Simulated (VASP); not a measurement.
Wanted: the native input for a VASP 6.6.1 run.

| Quantity | Value |
| --- | --- |
| Task | single point |
| Functional | PBE |
| Potentials or basis | VASP PAW PBE potentials, release 64 (B, P) |
| Cutoff | 500 eV |
| k mesh | 4 × 4 × 3 |
| Occupations | gaussian, width 0.2 eV |
| Spin | no spin polarisation |
| Dipole correction | no |
| Further INCAR settings | ALGO = Normal; EDIFF = 1e-06; NBANDS = 24 |

The structure of B2P5 lies in POSCAR:

```
B2P5
1.0
    4.3943240771      0.0000000026      0.0000000000
   -2.1971620408      3.8055962819      0.0000000000
    0.0000000000      0.0000000000      5.5035939387
B P
2 5
Direct
    0.0000000000      0.0000000000      0.6498421538
    0.0000000000      0.0000000000      0.3501578462
    0.3333333333      0.6666666667      0.2873423522
    0.6666666667      0.3333333333      0.2873423522
    0.6666666667      0.3333333333      0.7126576478
    0.3333333333      0.6666666667      0.7126576478
    0.0000000000      0.0000000000      0.0000000000
```

The cell was generated, and may not be a known phase.

These files were run (other wordings do the same):

INCAR

```
SYSTEM = B2P5
ALGO     = Normal         ! electronic algorithm
EDIFF    = 1E-6           ! SCF threshold, eV
ENCUT    = 500            ! plane-wave cutoff, eV
GGA      = PE             ! functional
GGA_COMPAT= .False.      
ISIF     = 2              ! what is computed and relaxed
ISMEAR   = 0              ! smearing method
LASPH    = .True.         ! aspherical terms in the spheres
LCHARG   = .False.        ! write CHGCAR
LREAL    = .False.        ! projectors in reciprocal space
LWAVE    = .False.        ! write WAVECAR
NBANDS   = 24             ! bands
NELM     = 120            ! most SCF steps
PREC     = Accurate       ! precision mode
SIGMA    = 0.2            ! smearing width, eV
```

KPOINTS

```
k-points
0
Gamma
  4 4 3
  0 0 0
```

Potentials or basis: VASP PAW PBE potentials, release 64 (B, P).

Launch:

```sh
$ cat potpaw_PBE.64/B/POTCAR potpaw_PBE.64/P/POTCAR > POTCAR
$ mpirun -np 1 vasp_std > vasp.out
```

Results of the run:

```
Pressure               : -0.1 GPa
Largest force          : 0.069 eV/Å
Band gap on the k mesh : zero (an odd number of electrons rules out a gap without spin polarisation)
```

Caveat: the k points lie up to 0.41 Å⁻¹ apart, too coarse for converged energies and pressures of a metal; an odd number of electrons without spin polarisation forces a metal; a magnetic or distorted state may lie lower.

Wall time 25 s on 1 thread of Intel(R) Xeon(R) Processor (Emerald Rapids), on a shared host, peak memory 0.19 GiB.
